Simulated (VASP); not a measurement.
# MnF2 (P3m1) in VASP: single point with PBE+U

Aim: the single point of MnF2 with PBE+U.

Everything below comes from runs of VASP 6.6.1. Logs are shortened: lines on timing, memory, paths and dates and some standing lists are left out, and cuts for length are marked.

### Step 1. The cell of the first run

The structure is trigonal, space group P3m1 (No. 156). The conventional cell has a = 3.374 Å, b = 3.374 Å, c = 4.958 Å, α = 90.00°, β = 90.00°, γ = 120.00°. Within 2.8 Å of Mn (site symmetry 3m) lie 6 F at 2.09 to 2.27 Å. F (site symmetry 3m) has 3 Mn at 2.09 Å and 3 F at 2.74 Å within 2.8 Å. F (site symmetry 3m) has 3 Mn at 2.27 Å and 3 F at 2.74 Å within 3.0 Å.

### Step 2. Single point, PBE+U, collinear spin, ferromagnetic start (atom 1 (Mn) moved 0.2 Å along z)

Contents of INCAR:

```
SYSTEM = MnF2
PREC     = Accurate       ! precision mode
ENCUT    = 600            ! plane-wave cutoff, eV
EDIFF    = 1E-6           ! SCF threshold, eV
ISMEAR   = 0              ! smearing method
SIGMA    = 0.05           ! smearing width, eV
LREAL    = .False.        ! projectors in reciprocal space
LASPH    = .True.         ! aspherical terms in the spheres
NELM     = 200            ! most SCF steps
ALGO     = Normal         ! electronic algorithm
ISIF     = 2              ! what is computed and relaxed
LWAVE    = .False.        ! write WAVECAR
LCHARG   = .False.        ! write CHGCAR
ISPIN    = 2              ! spin polarisation
MAGMOM   = 4.73 0 0       ! initial moments
LORBIT   = 11             ! projections on sites
LMAXMIX  = 4              ! l up to which the mixer works
LDAU     = .True.         ! DFT+U
LDAUTYPE = 2            
LDAUL    = 2 -1           ! shell
LDAUU    = 3.9 0          ! U, eV
LDAUJ    = 0 0          
LDAUPRINT= 1            
GGA      = PE             ! functional
NBANDS   = 24             ! bands
GGA_COMPAT= .False.
```

Contents of KPOINTS:

```
Automatic mesh
0
Gamma
  8 8 6
  0 0 0
```

Contents of POSCAR:

```
MnF2
1.0
    3.3743128661      0.0000000000      0.0000000000
   -1.6871564330      2.9222406624      0.0000000000
    0.0000000000      0.0000000000      4.9576215098
Mn F
1 2
Direct
    0.0000000000      0.0000000000      0.0403419260
    0.3333333333      0.6666666667      0.1942625801
    0.6666666667      0.3333333333      0.8057374199
```

Potentials or basis: VASP PAW PBE potentials, release 64 (Mn_pv, F).

Command:

```console
cat potpaw_PBE.64/Mn_pv/POTCAR potpaw_PBE.64/F/POTCAR > POTCAR
mpirun -np 1 vasp_std > vasp.out
```

OUTCAR:

```text
SYSTEM = MnF2
   PREC = Accurate
   ENCUT = 600
   EDIFF = 1E-6
   ISMEAR = 0
   LREAL = .False.
   LASPH = .True.
   NELM = 200
   ISIF = 2
   ISPIN = 2
   LORBIT = 11
   GGA = PE

 ion  position               nearest neighbor table
   1  0.000  0.000  0.040-   2 2.09   2 2.09   2 2.09   3 2.27   3 2.27   3 2.27
   2  0.333  0.667  0.194-   1 2.09   1 2.09   1 2.09
   3  0.667  0.333  0.806-   1 2.27   1 2.27   1 2.27

  LATTYP: Found a hexagonal cell.
 ALAT       =     3.3743128661
 C/A-ratio  =     1.4692240188

  Lattice vectors:

 A1 = (   3.3743128661,   0.0000000000,   0.0000000000)
 A2 = (  -1.6871564330,   2.9222406624,   0.0000000000)
 A3 = (   0.0000000000,   0.0000000000,   4.9576215098)

Analysis of symmetry for initial positions (statically):
=====================================================================
 Subroutine PRICEL returns:
 Original cell was already a primitive cell.

 Routine SETGRP: Setting up the symmetry group for a
 hexagonal supercell.

 Subroutine GETGRP returns: Found  6 space group operations
 (whereof  6 operations were pure point group operations)
 out of a pool of 24 trial point group operations.

The static configuration has the point symmetry C_3v.

Analysis of symmetry for dynamics (positions and initial velocities):
=====================================================================
 Subroutine PRICEL returns:
 Original cell was already a primitive cell.

 Routine SETGRP: Setting up the symmetry group for a
 hexagonal supercell.

 Subroutine GETGRP returns: Found  6 space group operations
 (whereof  6 operations were pure point group operations)
 out of a pool of 24 trial point group operations.

The dynamic configuration has the point symmetry C_3v.

Analysis of structural, dynamic, and magnetic symmetry:
[... 175 lines left out ...]

 occupancies and eigenvectors

  o =  0.0124  v =  0.0000  0.0000  0.0000  0.0000  0.0000  0.5913 -0.3250  0.0000  0.6822 -0.2817      0.0000  0.0000  0.0000  0.0000  0.0000  0.0000  0.0000  0.0000  0.0000  0.0000
  o =  0.0124  v =  0.0000  0.0000  0.0000  0.0000  0.0000 -0.2817 -0.6822  0.0000 -0.3250 -0.5913      0.0000  0.0000  0.0000  0.0000  0.0000  0.0000  0.0000  0.0000  0.0000  0.0000
  o =  0.0137  v =  0.0000  0.0000  0.0000  0.0000  0.0000  0.0000 -0.0000 -1.0000  0.0000 -0.0000      0.0000  0.0000  0.0000  0.0000  0.0000  0.0000  0.0000  0.0000  0.0000  0.0000
  o =  0.0553  v =  0.0000  0.0000  0.0000  0.0000  0.0000 -0.6826 -0.2810  0.0000  0.5916  0.3242      0.0000  0.0000  0.0000  0.0000  0.0000  0.0000  0.0000  0.0000  0.0000  0.0000
  o =  0.0553  v =  0.0000  0.0000  0.0000  0.0000  0.0000  0.3242 -0.5916  0.0000 -0.2810  0.6826      0.0000  0.0000  0.0000  0.0000  0.0000  0.0000  0.0000  0.0000  0.0000  0.0000
  o =  0.9450  v = -0.0000  0.0000 -1.0000 -0.0000  0.0000  0.0000  0.0000  0.0000  0.0000  0.0000      0.0000  0.0000  0.0000  0.0000  0.0000  0.0000  0.0000  0.0000  0.0000  0.0000
  o =  0.9476  v = -0.6121  0.3157  0.0000 -0.6642  0.2909  0.0000  0.0000  0.0000  0.0000  0.0000      0.0000  0.0000  0.0000  0.0000  0.0000  0.0000  0.0000  0.0000  0.0000  0.0000
  o =  0.9476  v =  0.2909  0.6642  0.0000  0.3157  0.6121  0.0000  0.0000  0.0000  0.0000  0.0000      0.0000  0.0000  0.0000  0.0000  0.0000  0.0000  0.0000  0.0000  0.0000  0.0000
  o =  0.9781  v = -0.6642 -0.2909  0.0000  0.6120  0.3157  0.0000  0.0000  0.0000  0.0000  0.0000      0.0000  0.0000  0.0000  0.0000  0.0000  0.0000  0.0000  0.0000  0.0000  0.0000
  o =  0.9781  v =  0.3157 -0.6120  0.0000 -0.2909  0.6642  0.0000  0.0000  0.0000  0.0000  0.0000      0.0000  0.0000  0.0000  0.0000  0.0000  0.0000  0.0000  0.0000  0.0000  0.0000

 number of electron      27.0000016 magnetization       5.0000004

 Free energy of the ion-electron system (eV)
  ---------------------------------------------------
  ext. energy  EPLUGINS =         0.00000000
  ---------------------------------------------------
  free energy    TOTEN  =       -18.56118863 eV

  energy without entropy =      -18.56118863  energy(sigma->0) =      -18.56118863

 E-fermi :  -0.1108     XC(G=0):  -8.4733

 val. band max:       -0.3209945598   @ k =   0.0000   0.0000   0.5000
 cond. band min:       2.7020731140   @ k =   0.0000   0.0000   0.0000
 fundamental gap:      3.0230676738
 Fermi energy:        -0.1107644741

 spin component 1

 k-point     1 :       0.0000    0.0000    0.0000
  band No.  band energies     occupation
      1     -48.8472      1.00000
      2     -48.7379      1.00000
      3     -48.7379      1.00000
      4     -23.0268      1.00000
      5     -21.3757      1.00000
      6      -5.8742      1.00000
[... 1289 lines left out ...]
     23      15.8176      0.00000
     24      18.3452      0.00000

 [... further k-points ...]
[... 5 lines left out ...]
  --------------------------------------------------------------------------------------
  -------------------------------------------------------------------------------------
  Total        0.1408746      0.1408746     -0.5621097      0.0000000      0.0000000      0.0000000
  in kB        4.6170941      4.6170941    -18.4228580      0.0000000      0.0000000      0.0000000
  external PRESSURE =      -3.0628899 kB  Pullay stress =       0.0000000 kB

 VOLUME and BASIS-vectors are now :
 -----------------------------------------------------------------------------
  energy-cutoff  :      600.00
  volume of cell :       48.88
      direct lattice vectors                 reciprocal lattice vectors
     3.374312866  0.000000000  0.000000000     0.296356633  0.171101582  0.000000000
    -1.687156433  2.922240662  0.000000000     0.000000000  0.342203164  0.000000000
     0.000000000  0.000000000  4.957621510     0.000000000  0.000000000  0.201709630

 POSITION                                       TOTAL-FORCE (eV/Angst)
 -----------------------------------------------------------------------------------
      0.00000      0.00000      0.20000         0.000000      0.000000     -1.372791
     -0.00000      1.94816      0.96308        -0.000000      0.000000      0.660174
      1.68716      0.97408      3.99454         0.000000      0.000000      0.712617
 -----------------------------------------------------------------------------------
    total drift:                               -0.000000     -0.000000     -0.000500

  FREE ENERGIE OF THE ION-ELECTRON SYSTEM (eV)
  ---------------------------------------------------
  free  energy   TOTEN  =       -18.5611886289 eV

  energy  without entropy=      -18.5611886289  energy(sigma->0) =      -18.56118863

 total charge

# of ion       s       p       d       tot
------------------------------------------
    1        0.160   6.133   4.928  11.222
    2        1.731   4.380   0.000   6.111
    3        1.730   4.335   0.000   6.065
--------------------------------------------------
tot          3.621  14.848   4.928  23.398

 magnetization (x)

# of ion       s       p       d       tot
------------------------------------------
    1        0.025   0.021   4.638   4.683
    2        0.006   0.051   0.000   0.057
    3        0.005   0.047   0.000   0.051
--------------------------------------------------
tot          0.035   0.118   4.638   4.791
```

stdout:

```text
POSCAR found type information on POSCAR MnF
 POSCAR found :  2 types and       3 ions
 scaLAPACK will be used
 LDA part: xc-table for (Slater+PW92), standard interpolation
 POSCAR, INCAR and KPOINTS ok, starting setup
 FFT: planning ... GRIDC
 FFT: planning ... GRID_SOFT
 FFT: planning ... GRID
 WAVECAR not read
 entering main loop
```

Wall time 2.2 min (1 thread of AMD EPYC 9R45 (Zen 5), shared host); peak memory 0.23 GiB.

Results:

| Property | Result |
| --- | --- |
| Free energy | -18.5612 eV |
| Pressure | -0.3 GPa |
| Largest force | 1.373 eV/Å |
| Band gap on the k mesh | 3.02 eV, indirect (least direct gap 3.04 eV) |
| Net moment | 5.00 μB per cell |
| Site moments | Mn +4.68; F +0.06, +0.05 μB |
| Valence electrons inside the program's atomic spheres | Mn 11.22; F 6.11, 6.07 |

Forces on the atoms (eV/Å):
```
Mn   0.000  0.000 -1.373
F    0.000  0.000  0.660
F    0.000  0.000  0.713
```

Stress tensor (GPa, compression positive):
```
 0.46  0.00  0.00
 0.00  0.46  0.00
 0.00  0.00 -1.84
```

Levels at points of the mesh, in eV from the valence-band top:
Spin up:
```tsv
k point	band 13	band 14	band 15	band 16	band 17	band 18	band 19	band 20
(0.00, 0.00, 0.00)	-2.25	-1.50	-0.02	-0.02	3.02	8.00	10.81	15.07
(0.50, 0.00, 0.00)	-2.06	-1.84	-0.80	-0.22	7.79	8.34	11.10	12.37
(0.00, 0.00, 0.50)	-2.25	-1.49	0.00	0.00	4.30	5.89	13.18	15.17
(0.50, 0.00, 0.50)	-2.06	-1.83	-0.84	-0.24	8.07	8.72	9.52	11.24
```
Spin down:
```csv
k point,band 9,band 10,band 11,band 12,band 13,band 14
"(0.00, 0.00, 0.00)",-2.21,-2.21,-2.13,3.76,5.57,5.57
"(0.50, 0.00, 0.00)",-2.77,-2.47,-2.30,5.22,5.49,6.03
"(0.00, 0.00, 0.50)",-2.53,-2.22,-2.22,5.22,5.55,5.55
"(0.50, 0.00, 0.50)",-2.62,-2.49,-2.24,5.30,5.64,6.02
```

Eigenvalues of the final occupation matrices:
| site | spin | trace | eigenvalues |
| --- | --- | --- | --- |
| site 1 d | 1 | 4.80 | 0.94 0.95 0.95 0.98 0.98 |
| site 1 d | 2 | 0.15 | 0.01 0.01 0.01 0.06 0.06 |

Caveat: the cell differs from its parent crystal (atom 1 (Mn) moved 0.2 Å along z); a cell with one magnetic atom can't hold antiferromagnetic order, which such compounds often take; forces of over 1 eV/Å act on the atoms, so gaps and moduli don't describe the material at rest.
